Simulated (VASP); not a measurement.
Runs of VASP 6.6.1 on MnSb. The structure is that of space group P6_3/mmc (No. 194), or close to it. The cells are those of the table. 

| task | level | potentials or basis | U | cell | cutoff (eV) | smearing | gap on the mesh (eV) | pressure (GPa) | moment (μB) |
| --- | --- | --- | --- | --- | --- | --- | --- | --- | --- |
| single point | PBE | VASP PAW PBE potentials, release 64 (Sb, Mn_pv) | - | a = 4.150, b = 4.150, c = 5.780 Å, angles 90.0, 90.0, 120.0°, 4 atoms | 520 | gaussian 0.013 eV | none | -3.4 | 6.69 |
| relaxation of cell and atoms | LDA+U | VASP PAW LDA potentials, release 64 (Sb, Mn_pv) | Mn d U = 7.0 eV | relaxed from a = 4.150, b = 4.150, c = 5.780 Å, angles 90.0, 90.0, 120.0°, 4 atoms | 600 | fermi-dirac 0.05 eV | none | 0.0 | 8.36 |
| single point | LDA | VASP PAW LDA potentials, release 64 (Sb_d_GW, Mn_sv) | - | a = 4.094, b = 4.094, c = 5.702 Å, angles 90.0, 90.0, 120.0°, 4 atoms | 680 | fermi-dirac 0.05 eV | none | (a) | 6.11 |
| single point | LDA | VASP PAW LDA potentials, release 64 (Sb_d_GW, Mn_sv) | - | a = 4.150, b = 4.150, c = 5.780 Å, angles 90.0, 90.0, 120.0°, 4 atoms | 680 | fermi-dirac 0.05 eV | none | -11.4 | 6.40 |
| single point | PBE | VASP PAW PBE potentials, release 64 (Sb, Mn_pv) | - | a = 4.150, b = 4.150, c = 5.780 Å, angles 90.0, 90.0, 120.0°, 4 atoms | 520 | gaussian 0.017 eV | none | -3.4 | (b) |

Alike in all rows: spin collinear, ferromagnetic start; k mesh 7 × 7 × 5.

Q: Fill in the values left out.

A: (a) -10.2; (b) 6.68.

Caveats: spin-orbit coupling is left out, which moves the levels of the heavy elements; the run started ferromagnetic, and an antiferromagnetic order may lie lower in energy; the cell stands under tension (at least some runs); the U is typed as a test and isn't derived for this compound (at least some runs).

A k mesh can miss the band edges, and the runs leave out spin-orbit coupling on Sb.

A gap of «none» marks levels without a gap at the run's occupations.

The runs don't all hold the same shells in valence.

Wall times with 4 atoms in the input: PBE single point (2 runs), 62 to 82 s each on one MPI rank of Intel Xeon 6975P-C (Granite Rapids); LDA single point (2 runs), 3.6 to 5.4 min each on one MPI rank of Intel Xeon Platinum 8488C (Sapphire Rapids); LDA+U cell relaxation, 5.8 min on one MPI rank of Intel Xeon 6975P-C (Granite Rapids). Launch command: `mpirun -np 1 vasp_std > vasp.out`. The times give a sense of scale, and aren't a controlled comparison. The hosts were shared with other jobs.
